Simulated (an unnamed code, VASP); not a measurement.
## Two plane-wave programs on HfCl4F

```
Hf Cl F
1.0
     0.00000    4.08315    4.08315
     4.08315    0.00000    4.08315
     4.08315    4.08315    0.00000
Hf Cl F
1 4 1
Direct
  0.00000 0.00000 0.00000
  0.86964 0.37679 0.37679
  0.37679 0.37679 0.37679
  0.37679 0.86964 0.37679
  0.37679 0.37679 0.86964
  0.50000 0.50000 0.50000
```

Change from the starting cell: species swapped into the LiBH4 type (F-43m, No. 216).

Alike in both runs: task relaxation of cell and atoms; functional PBE; k mesh 4 × 4 × 4; occupations gaussian, width 0.1 eV; no spin polarisation.

|  | VASP | unnamed code |
| --- | --- | --- |
| version | VASP 6.6.1 | unnamed code |
| potentials or method | VASP PAW PBE potentials, release 64 (Hf_pv, Cl, F), cutoff 600 eV | scalar-relativistic, plane waves, PAW |
| valence electrons in the cell | 45 | 61 |

```csv
,VASP,unnamed code,unnamed code less VASP
"gap on the k mesh at the Fermi level, each at its own relaxed structure (eV)",none,none,-
relaxed volume (Å³/atom),30.88,30.76,-0.124
relaxed cell length with the largest relative difference (Å),6.399,6.391,-0.0086
```

A gap of «none» marks a metal or a gap that the smearing closes. VASP's potentials hold 45 valence electrons a cell and the unnamed code's 61, so a difference there can come from the potentials and not from the codes.

Spin-orbit coupling is off throughout. Noted on VASP's run: the volume moved by over 15 %.

Cost of the runs:

- unnamed code: 48 s of wall time on 1 thread of an Intel Xeon Platinum 8259CL (Skylake/Cascade Lake), started by `dft run input.yaml --threads 1 --pin off --max-ram 2560MiB --backend cpu --events-out ev --progress --plain --runs-dir out`.

Each run was timed once on a host shared with other jobs, which can slow it. The unnamed code's time covers its whole relaxation, of 9 steps. The unnamed code was a development build.
